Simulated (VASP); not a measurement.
# Cs2AgS2 (Ibam) in VASP: a series of runs

Runs on Cs2AgS2. Level: PBE. Tasks: single point.

Program: VASP 6.6.1. These are calculated values, not measurements. Logs are shortened: lines on timing, memory, paths and dates and some standing lists are left out, and cuts for length are marked.

**1. The cell of the first run**

Symmetry: Ibam, No. 72, orthorhombic system. The conventional cell has a = 7.167 Å, b = 14.452 Å, c = 6.778 Å, α = 90.00°, β = 90.00°, γ = 90.00°. Within 3.4 Å of Ag (site symmetry 222) lie 4 S at 2.55 Å and 2 Ag at 3.39 Å. Within 3.4 Å of S (site symmetry m) lie 2 Ag at 2.55 Å. Cs (site symmetry m) has 6 S at 3.58 to 3.79 Å and 2 Ag at 3.58 Å and 7 Cs at 4.18 to 4.85 Å within 4.9 Å.

**2. Single point, PBE**

Input file INCAR:

```
SYSTEM = Cs2AgS2
ALGO = Normal
EDIFF = 1E-6
ENCUT = 520
GGA = PE
ISIF = 2
ISMEAR = 0
LASPH = .True.
LCHARG = .False.
LREAL = .False.
LWAVE = .False.
NBANDS = 52
NELM = 60
PREC = Accurate
SIGMA = 0.0774
```

Input file KPOINTS:

```
k-points
0
Gamma
  4 4 4
  0 0 0
```

Input file POSCAR:

```
Cs2AgS2
1.0
    0.0000000000      0.0000000000      6.7777502529
    7.1672477503      0.0000000000      0.0000000000
    3.5836238752      7.2262415528     -3.3888751264
Ag S Cs
2 4 4
Direct
    0.2500000000      0.0000000000      0.0000000000
    0.7500000000      0.0000000000      0.0000000000
    0.8958316719      0.2669074910      0.7916633439
    0.1041683281      0.7330925090      0.2083366561
    0.6041683281      0.0585708349      0.2083366561
    0.3958316719      0.9414291651      0.7916633439
    0.1449696257      0.1845117978      0.2899392514
    0.8550303743      0.8154882022      0.7100607486
    0.3550303743      0.4744510493      0.7100607486
    0.6449696257      0.5255489507      0.2899392514
```

Potentials or basis: VASP PAW PBE potentials, release 64 (Ag, S, Cs_sv).

Run with:

```sh
$ cat potpaw_PBE.64/Ag/POTCAR potpaw_PBE.64/S/POTCAR potpaw_PBE.64/Cs_sv/POTCAR > POTCAR
$ mpirun -np 1 vasp_std > vasp.out
```

OUTCAR:

```text
SYSTEM = Cs2AgS2
   EDIFF = 1E-6
   ENCUT = 520
   GGA = PE
   ISIF = 2
   ISMEAR = 0
   LASPH = .True.
   LREAL = .False.
   NELM = 60
   PREC = Accurate

 ion  position               nearest neighbor table
   1  0.250  0.000  0.000-   4 2.55   6 2.55   3 2.55   5 2.55   2 3.39   2 3.39
   2  0.750  0.000  0.000-   3 2.55   5 2.55   4 2.55   6 2.55   1 3.39   1 3.39
   3  0.896  0.267  0.792-   2 2.55   1 2.55
   4  0.104  0.733  0.208-   1 2.55   2 2.55
   5  0.604  0.059  0.208-   2 2.55   1 2.55
   6  0.396  0.941  0.792-   1 2.55   2 2.55
   7  0.145  0.185  0.290-
   8  0.855  0.815  0.710-
   9  0.355  0.474  0.710-
  10  0.645  0.526  0.290-

  LATTYP: Found a body centered orthorhombic cell.
 ALAT       =     6.7777502529
 B/A-ratio  =     1.0574670773
 C/A-ratio  =     2.1323422325

  Lattice vectors:

 A1 = (   3.5836238751,  -7.2262415528,   3.3888751264)
 A2 = (  -3.5836238752,  -7.2262415528,  -3.3888751265)
 A3 = (   3.5836238752,   7.2262415528,  -3.3888751264)

Analysis of symmetry for initial positions (statically):
=====================================================================
 Subroutine PRICEL returns:
 Original cell was already a primitive cell.

 Routine SETGRP: Setting up the symmetry group for a
 body centered orthorhombic supercell.

 Subroutine GETGRP returns: Found  8 space group operations
 (whereof  4 operations were pure point group operations)
 out of a pool of  8 trial point group operations.

The static configuration has the point symmetry C_2h.
 The point group associated with its full space group is D_2h.

Analysis of symmetry for dynamics (positions and initial velocities):
=====================================================================
 Subroutine PRICEL returns:
 Original cell was already a primitive cell.

 Routine SETGRP: Setting up the symmetry group for a
 body centered orthorhombic supercell.

 Subroutine GETGRP returns: Found  8 space group operations
 (whereof  4 operations were pure point group operations)
 out of a pool of  8 trial point group operations.

The dynamic configuration has the point symmetry C_2h.
 The point group associated with its full space group is D_2h.

 Subroutine INISYM returns: Found  8 space group operations
 (whereof  4 operations are pure point group operations),
 and found     1 'primitive' translations

----------------------------------------------------------------------------------------

                                     Primitive cell

  volume of cell :     351.0350

  direct lattice vectors                    reciprocal lattice vectors
     0.000000000  0.000000000  6.777750253     0.000000000  0.069192262  0.147541583
     7.167247750  0.000000000  0.000000000     0.139523571 -0.069192262  0.000000000
     3.583623875  7.226241553 -3.388875126     0.000000000  0.138384524  0.000000000

  length of vectors
     6.777750253  7.167247750  8.749022899     0.162960387  0.155738229  0.138384524

  position of ions in fractional coordinates (direct lattice)
     0.250000000  0.000000000  0.000000000
     0.750000000  0.000000000  0.000000000
     0.895831672  0.266907491  0.791663344
     0.104168328  0.733092509  0.208336656
     0.604168328  0.058570835  0.208336656
     0.395831672  0.941429165  0.791663344
     0.144969626  0.184511798  0.289939251
     0.855030374  0.815488202  0.710060749
     0.355030374  0.474451049  0.710060749
     0.644969626  0.525548951  0.289939251

  ion indices of the primitive-cell ions
   primitive index   ion index
                 1           1
                 2           2
                 3           3
                 4           4
                 5           5
                 6           6
                 7           7
                 8           8
                 9           9
                10          10

----------------------------------------------------------------------------------------

 KPOINTS: k-points

Automatic generation of k-mesh.
 Grid dimensions read from file:
 generate k-points for:    4    4    4

 Generating k-lattice:

  Cartesian coordinates                     Fractional coordinates (reciprocal lattice)
     0.000000000  0.017298066  0.036885396     0.250000000  0.000000000  0.000000000
     0.034880893 -0.017298066  0.000000000     0.000000000  0.250000000  0.000000000
     0.000000000  0.034596131  0.000000000     0.000000000  0.000000000  0.250000000

  Length of vectors
     0.040740097  0.038934557  0.034596131

  Shift w.r.t. Gamma in fractional coordinates (k-lattice)
     0.000000000  0.000000000  0.000000000

 Subroutine IBZKPT returns following result:
 ===========================================

 Found     18 irreducible k-points:

 Following reciprocal coordinates:
            Coordinates               Weight
  0.000000  0.000000  0.000000      1.000000
  0.250000  0.000000 -0.000000      4.000000
  0.500000  0.000000 -0.000000      2.000000
  0.000000  0.250000  0.000000      4.000000
  0.250000  0.250000  0.000000      4.000000
  0.500000  0.250000 -0.000000      8.000000
[... 10 lines left out ...]
  0.250000 -0.250000  0.250000      4.000000
  0.000000  0.000000  0.500000      1.000000
   k-points           NKPTS =     18   k-points in BZ     NKDIM =     18   number of bands    NBANDS=     52
   number of dos      NEDOS =    301   number of ions     NIONS =     10
   total plane-waves  NPLWV = 189000
   dimension x,y,z NGX =    50 NGY =   54 NGZ =   70
   dimension x,y,z NGXF=   100 NGYF=  108 NGZF=  140
   ions per type =               2   4   4
   NGX,Y,Z   is equivalent  to a cutoff of  12.26, 12.53, 13.30 a.u.
   NGXF,Y,Z  is equivalent  to a cutoff of  24.53, 25.05, 26.60 a.u.
 SYSTEM =  Cs2AgS2
   PREC   = accura    normal or accurate (medium, high low for compatibility)
   ISTART =      0    job   : 0-new  1-cont  2-samecut
   ICHARG =      2    charge: 1-file 2-atom 10-const
   ISPIN  =      1    spin polarized calculation?
   LNONCOLLINEAR =      F non collinear calculations
   LSORBIT =      F    spin-orbit coupling
   LASPH  =      T    aspherical Exc in radial PAW
   ENCUT  =  520.0 eV  38.22 Ry    6.18 a.u.  12.60 13.33 16.27*2*pi/ulx,y,z
   NELM   =     60;   NELMIN=  2; NELMDL= -5     # of ELM steps
   EDIFF  = 0.1E-05   stopping-criterion for ELM
   LREAL  =      F    real-space projection
   EDIFFG = 0.1E-04   stopping-criterion for IOM
   NSW    =      0    number of steps for IOM
   IBRION =     -1    ionic relax: 0-MD 1-quasi-New 2-CG
   NFREE  =      0    steps in history (QN), initial steepest desc. (CG)
   ISIF   =      2    stress and relaxation
   ISYM   =      2    0-nonsym 1-usesym 2-fastsym
   POTIM  = 0.5000    time-step for ionic-motion
   TEBEG  =    0.0;   TEEND  =   0.0 temperature during run
   PSTRESS=    0.0 pullay stress
   NELECT =      82.0000    total number of electrons
   NUPDOWN=      -1.0000    fix difference up-down
   EMIN   =  10.00;   EMAX   =-10.00  energy-range for DOS
   EFERMI =   0.00;   METHOD = LEGACY
   ISMEAR =     0;   SIGMA  =   0.08  broadening in eV -4-tet -1-fermi 0-gaus
   EFERMI_NEDOS =   21; number of points for ismear=-14 and -15
   IALGO  =     38    algorithm
   IMIX   =      4    mixing-type and parameters
     AMIX     =   0.40;   BMIX     =  1.00
     AMIX_MAG =   1.60;   BMIX_MAG =  1.00
  volume/ion in A,a.u.               =      35.10       236.89
  Fermi-wavevector in a.u.,A,eV,Ry     =   1.008237  1.905292 13.830891  1.016542
  Thomas-Fermi vector in A             =   2.141091
   LORBIT       =      0    0 simple, 1 ext, 2 COOP (PROOUT), +10 PAW based schemes
   GGA     = PE    functional components
   LHFCALC =     F    Hartree Fock is set to
   AEXX    =    0.0000 exact exchange contribution
   IVDW    =     0    specifies the selected vdW correction
   LEPSILON=     F    determine dielectric tensor
   LRPA    =     F    only Hartree local field effects (RPA)
 non-spin polarized calculation
 Gauss-broadening in eV      SIGMA  =   0.08
  energy-cutoff  :      520.00
  volume of cell :      351.04
 maximum number of plane-waves:      9477
   NGX = 25   NGY = 27   NGZ = 33

 number of electron      81.9999994 magnetization

 Free energy of the ion-electron system (eV)
  ---------------------------------------------------
  ext. energy  EPLUGINS =         0.00000000
  ---------------------------------------------------
  free energy    TOTEN  =       -31.83774774 eV

  energy without entropy =      -31.82057960  energy(sigma->0) =      -31.82916367

 E-fermi :   1.8078     XC(G=0):  -8.1656

 val. band max:        1.7874054099   @ k =   0.5000   0.0000   0.2500
 cond. band min:       1.8476823759   @ k =   0.0000   0.5000   0.2500
 fundamental gap:      0.0602769660
 Fermi energy:         1.8078146852

 k-point     1 :       0.0000    0.0000    0.0000
  band No.  band energies     occupation
      1     -19.5501      2.00000
      2     -19.5072      2.00000
      3     -19.4657      2.00000
      4     -19.4629      2.00000
      5      -9.5753      2.00000
      6      -9.2660      2.00000
[... 44 lines left out ...]
     51       6.7048      0.00000
     52       6.8458      0.00000

 k-point     2 :       0.2500    0.0000   -0.0000
  band No.  band energies     occupation
      1     -19.5368      2.00000
      2     -19.5016      2.00000
      3     -19.4754      2.00000
      4     -19.4720      2.00000
      5      -9.5494      2.00000
      6      -9.3366      2.00000
[... 44 lines left out ...]
     51       6.5701      0.00000
     52       6.8540      0.00000

 k-point     3 :       0.5000    0.0000   -0.0000
  band No.  band energies     occupation
      1     -19.5053      2.00000
      2     -19.5053      2.00000
      3     -19.4874      2.00000
      4     -19.4874      2.00000
      5      -9.4645      2.00000
      6      -9.4645      2.00000
[... 44 lines left out ...]
     51       6.8176      0.00000
     52       6.8176      0.00000
[... 716 lines left out ...]
 k-point    17 :       0.2500   -0.2500    0.2500
  band No.  band energies     occupation
      1     -19.5249      2.00000
      2     -19.5124      2.00000
      3     -19.4771      2.00000
      4     -19.4709      2.00000
      5      -9.6225      2.00000
      6      -9.3272      2.00000
[... 44 lines left out ...]
     51       6.7481      0.00000
     52       7.2206      0.00000

 k-point    18 :       0.0000    0.0000    0.5000
  band No.  band energies     occupation
      1     -19.5405      2.00000
      2     -19.5166      2.00000
      3     -19.4657      2.00000
      4     -19.4633      2.00000
      5      -9.6388      2.00000
      6      -9.2436      2.00000
[... 44 lines left out ...]
     51       6.9262      0.00000
     52       7.4282      0.00000

------------------------ aborting loop because EDIFF is reached ----------------------------------------

  FORCE on cell =-STRESS in cart. coord.  units (eV):
  Direction    XX          YY          ZZ          XY          YZ          ZX
  --------------------------------------------------------------------------------------
  -------------------------------------------------------------------------------------
  Total        0.0353100      0.0278780     -0.0378655      0.0000000      0.0000000      0.0000000
  in kB        0.1611601      0.1272397     -0.1728237      0.0000000      0.0000000      0.0000000
  external PRESSURE =       0.0385254 kB  Pullay stress =       0.0000000 kB

 VOLUME and BASIS-vectors are now :
 -----------------------------------------------------------------------------
  energy-cutoff  :      520.00
  volume of cell :      351.04
      direct lattice vectors                 reciprocal lattice vectors
     0.000000000  0.000000000  6.777750253     0.000000000  0.069192262  0.147541583
     7.167247750  0.000000000  0.000000000     0.139523571 -0.069192262  0.000000000
     3.583623875  7.226241553 -3.388875126     0.000000000  0.138384524  0.000000000

 POSITION                                       TOTAL-FORCE (eV/Angst)
 -----------------------------------------------------------------------------------
      0.00000      0.00000      1.69444        -0.000000     -0.000000     -0.000000
      0.00000      0.00000      5.08331        -0.000000      0.000000     -0.000000
      4.75002      5.72075      3.38888        -0.001560      0.007487      0.000000
      6.00086      1.50549      0.00000         0.001560     -0.007487     -0.000000
      1.16639      1.50549      3.38888        -0.001560     -0.007487     -0.000000
      9.58448      5.72075     -0.00000         0.001560      0.007487      0.000000
      2.36147      2.09517      0.00000         0.000866      0.007640      0.000000
      8.38940      5.13107      3.38888        -0.000866     -0.007640     -0.000000
      5.94510      5.13107      0.00000         0.000866     -0.007640     -0.000000
      4.80577      2.09517      3.38888        -0.000866      0.007640      0.000000
 -----------------------------------------------------------------------------------
    total drift:                               -0.000000      0.000000     -0.000000

  FREE ENERGIE OF THE ION-ELECTRON SYSTEM (eV)
  ---------------------------------------------------
  free  energy   TOTEN  =       -31.8377477412 eV

  energy  without entropy=      -31.8205795998  energy(sigma->0) =      -31.82916367
```

It took 11 min on 1 thread of Intel Xeon 8481C, shared host; peak memory 0.61 GiB.

Results:

| Quantity | Value |
| --- | --- |
| Free energy | -31.8377 eV |
| Pressure | 0.0 GPa |
| Largest force | 0.008 eV/Å |
| Band gap on the k mesh | zero (bands 41 and 42 overlap by 0.23 eV) |

Forces on the atoms (eV/Å):
```
Ag   0.000  0.000  0.000
Ag   0.000  0.000  0.000
S   -0.002  0.007  0.000
S    0.002 -0.007  0.000
S   -0.002 -0.007  0.000
S    0.002  0.007  0.000
Cs   0.001  0.008  0.000
Cs  -0.001 -0.008  0.000
Cs   0.001 -0.008  0.000
Cs  -0.001  0.008  0.000
```

Levels at points of the mesh, in eV from the Fermi level:
```csv
k point,band 39,band 40,band 41,band 42,band 43,band 44
"(0.00, 0.00, 0.00)",-0.49,-0.03,0.05,0.23,2.27,3.85
"(0.50, 0.00, 0.00)",-0.34,-0.34,-0.06,-0.06,3.59,3.59
"(0.00, 0.50, 0.00)",-0.50,-0.16,0.06,0.09,3.71,3.83
"(0.50, 0.50, 0.00)",-0.38,-0.38,-0.15,-0.15,3.77,3.77
"(0.00, 0.00, 0.50)",-0.58,-0.21,0.04,0.23,2.97,3.28
```

Caveat: spin-orbit coupling is left out, which moves the levels of the heavy elements.

**3. Single point, PBE**

This run uses another cell than the first one, of 37.02 Å³/atom.

Input file INCAR:

```
PREC = Accurate
ENCUT = 500
EDIFF = 1E-6
ISMEAR = -1
SIGMA = 0.05
LREAL = False
LASPH = True
NELM = 120
ALGO = Normal
ISIF = 2
LWAVE = False
LCHARG = False
GGA = PE
NBANDS = 52
GGA_COMPAT = False
```

Input file KPOINTS:

```
regular mesh
0
Gamma
  3 3 3
```

Input file POSCAR:

```
Cs2AgS2
1.0
    0.0000000000      0.0000000000      6.7261580000
    7.6368660000      0.0000000000      0.0000000000
    3.8184330000      7.2066700000     -3.3630790000
Ag S Cs
2 4 4
Direct
    0.2500000000      0.0000000000      0.0000000000
    0.7500000000      0.0000000000      0.0000000000
    0.9020900000      0.2784100000      0.8041800000
    0.0979100000      0.7215900000      0.1958200000
    0.5979100000      0.0825900000      0.1958200000
    0.4020900000      0.9174100000      0.8041800000
    0.1488600000      0.1909300000      0.2977200000
    0.8511400000      0.8090700000      0.7022800000
    0.3511400000      0.4886500000      0.7022800000
    0.6488600000      0.5113500000      0.2977200000
```

Potentials or basis: VASP PAW PBE potentials, release 64 (Ag, S, Cs_sv).

Run with:

```sh
$ cat potpaw_PBE.64/Ag/POTCAR potpaw_PBE.64/S/POTCAR potpaw_PBE.64/Cs_sv/POTCAR > POTCAR
$ mpirun -np 1 vasp_std > vasp.out
```

Wall time 4.3 min (1 thread of Intel Xeon (Emerald Rapids), shared host); peak memory 0.5 GiB.

It converged, with:

* Free energy: -31.7054 eV
* Pressure: -1.2 GPa
* Largest force: 0.239 eV/Å
* Band gap on the k mesh: zero (bands 41 and 42 overlap by 0.11 eV)

Forces on the atoms (eV/Å):
```
Ag   0.000  0.000  0.000
Ag   0.000  0.000  0.000
S   -0.095  0.106  0.000
S    0.095 -0.106  0.000
S   -0.095 -0.106  0.000
S    0.095  0.106  0.000
Cs  -0.188 -0.149  0.000
Cs   0.188  0.149  0.000
Cs  -0.188  0.149  0.000
Cs   0.188 -0.149  0.000
```

Stress tensor (GPa, compression positive):
```
-1.36  0.00  0.00
 0.00 -1.47  0.00
 0.00  0.00 -0.80
```

Levels at points of the mesh, in eV from the Fermi level:
```tsv
k point	band 38	band 39	band 40	band 41	band 42	band 43	band 44	band 45
(0.00, 0.00, 0.00)	-0.77	-0.46	0.04	0.08	0.10	2.07	3.83	3.83
```

Caveat: spin-orbit coupling is left out, which moves the levels of the heavy elements.

The gap in the log of VASP goes by the Fermi energy; the results here count the filled bands.